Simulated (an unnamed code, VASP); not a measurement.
**In3F: VASP beside the unnamed code**

```
CELL_PARAMETERS angstrom
3.36792 1.94447 4.87548
-3.36792 1.94447 4.87548
0.00000 -3.88893 4.87548
ATOMIC_POSITIONS crystal
In 0.54386 0.25000 0.95614
In 0.25000 0.95614 0.54386
In 0.95614 0.54386 0.25000
In 0.45614 0.75000 0.04386
In 0.75000 0.04386 0.45614
In 0.04386 0.45614 0.75000
F 0.50000 0.50000 0.50000
F 0.00000 0.00000 0.00000
```

Change from the starting cell: species swapped into the ScF3 type (R-3c, No. 167).

Alike in both runs: functional PBE; k mesh 6 × 6 × 6; occupations gaussian, width 0.1 eV; no spin polarisation.

The unnamed code relaxed the structure, and its values are those at the end. VASP's run is a single point on that final structure, the one shown.

|  | VASP | unnamed code |
| --- | --- | --- |
| version | VASP 6.6.1 | unnamed code |
| potentials or method | VASP PAW PBE potentials, release 64 (In_d, F) | scalar-relativistic, plane waves, PAW |
| plane-wave cutoff (eV) | 520 | 420 |
| valence electrons in the cell | 92 | 92 |

VASP gave:

- gap on the k mesh at the Fermi level (eV): none
- pressure (GPa): -0.1

Task: Which values does the unnamed code return?

Result: gap on the k mesh at the Fermi level (eV): none; pressure (GPa): 0.0.

A gap of «none» marks a metal or a gap that the smearing closes.

How long it took:

|  | VASP | unnamed code |
| --- | --- | --- |
| wall time | not given | 201 s |
| run on | 1 core | 1 thread |
| processor | AMD EPYC 9R45 (Zen 5) | Arm Neoverse V1 |
| launch command | `mpirun -np 1 vasp_std > vasp.out` | `dft run input.yaml --threads 1 --pin off --max-ram 2560MiB --backend cpu --events-out ev --progress --plain --runs-dir out` |

Each time is that of a single run on a shared host, so it is rough. The unnamed code's time covers its whole relaxation, of 8 steps. The unnamed code was a development build. These times show the scale of the cost.
